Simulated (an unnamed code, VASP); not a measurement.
# Cd4SeS3 in VASP and in the unnamed code

File POSCAR:

```
Cd4SeS3
1.0
   -2.9965952453      2.9965952453      5.9887395071
    2.9965952453     -2.9965952453      5.9887395071
    2.9965952453      2.9965952453     -5.9887395071
Cd Se S
4 1 3
Direct
    0.6148909089      0.6148909089      0.4856535621
    0.1292373468      0.1292373468      0.5143464379
    0.3851090911      0.8707626532      0.0000000000
    0.8707626532      0.3851090911      0.0000000000
    0.0000000000      0.0000000000      0.0000000000
    0.2500000000      0.7500000000      0.5000000000
    0.7500000000      0.2500000000      0.5000000000
    0.5000000000      0.5000000000      0.0000000000
```

File INCAR.step1:

```
PREC = Accurate
ENCUT = 550
ISMEAR = 0
SIGMA = 0.02
LREAL = F
LASPH = T
NELM = 120
NBANDS = 46
GGA = PE
ALGO = Normal
EDIFF = 1E-5
LWAVE = T
LCHARG = F
GGA_COMPAT = F
```

Contents of INCAR.step2:

```
PREC = Accurate
ENCUT = 550
EDIFF = 1E-6
ISMEAR = 0
SIGMA = 0.02
LREAL = F
LASPH = T
NELM = 120
ALGO = Normal
ISIF = 2
LWAVE = F
LCHARG = F
METAGGA = R2SCAN
LMIXTAU = T
NBANDS = 46
ISTART = 1
GGA_COMPAT = F
```

File KPOINTS:

```
regular mesh
0
Gamma
  6 6 6
```

Input for the unnamed code:

```yaml
crystal:
  lattice:
    - [-2.9965952453, 2.9965952453, 5.9887395071]
    - [2.9965952453, -2.9965952453, 5.9887395071]
    - [2.9965952453, 2.9965952453, -5.9887395071]
  atoms:
    - { symbol: Cd, position: [0.6148909089, 0.6148909089, 0.4856535621] }
    - { symbol: Cd, position: [0.1292373468, 0.1292373468, 0.5143464379] }
    - { symbol: Cd, position: [0.3851090911, 0.8707626532, 0.0] }
    - { symbol: Cd, position: [0.8707626532, 0.3851090911, 0.0] }
    - { symbol: Se, position: [0.0, 0.0, 0.0] }
    - { symbol: S, position: [0.25, 0.75, 0.5] }
    - { symbol: S, position: [0.75, 0.25, 0.5] }
    - { symbol: S, position: [0.5, 0.5, 0.0] }
basis:
  ecutwfc: 500
kpoints:
  mp_grid: { grid: [6, 6, 6] }
hamiltonian:
  xc: r2scan
scf:
  occupations: { method: gaussian, width: 0.02 }
output:
  forces: true
  stress: true
  eigenvalues: true
```

Alike in both runs: task single point; functional r2SCAN; k mesh 6 × 6 × 6; occupations gaussian, width 0.02 eV; no spin polarisation.

|  | VASP | unnamed code |
| --- | --- | --- |
| version | VASP 6.6.1 | unnamed code |
| potentials or method | VASP PAW PBE potentials, release 64 (Cd, Se, S) | scalar-relativistic, plane waves, PAW |
| plane-wave cutoff (eV) | 550 | 500 |
| valence electrons in the cell | 72 | 114 |

VASP gave:

- gap on the k mesh at the Fermi level (eV): 1.33
- least direct gap on the mesh (eV): 1.33
- pressure (GPa): -1.2

Task: Which values does the unnamed code return?

Result: gap on the k mesh at the Fermi level (eV): 1.34; least direct gap on the mesh (eV): 1.34; pressure (GPa): -1.4.

VASP's potentials were made for PBE, not for r2SCAN. The functional is the same, so the differences come from potentials, cutoffs and numerics. VASP's potentials hold 72 valence electrons a cell and the unnamed code's 114, so a difference there can come from the potentials and not from the codes.

Cost of the runs:

|  | VASP | unnamed code |
| --- | --- | --- |
| wall time | not given | 36 s |
| run on | 1 core | 1 thread |
| processor | Intel Xeon 8259CL | Intel Xeon 6975P-C (Granite Rapids) |
| launch command | `mpirun -np 1 vasp_std > vasp.out` | `dft run input.yaml --threads 1 --pin off --max-ram 2560MiB --backend cpu --events-out ev --progress --plain --runs-dir out` |

Each run was timed once on a host shared with other jobs, which can slow it. A time includes anything else that the run computed. The unnamed code was a development build.
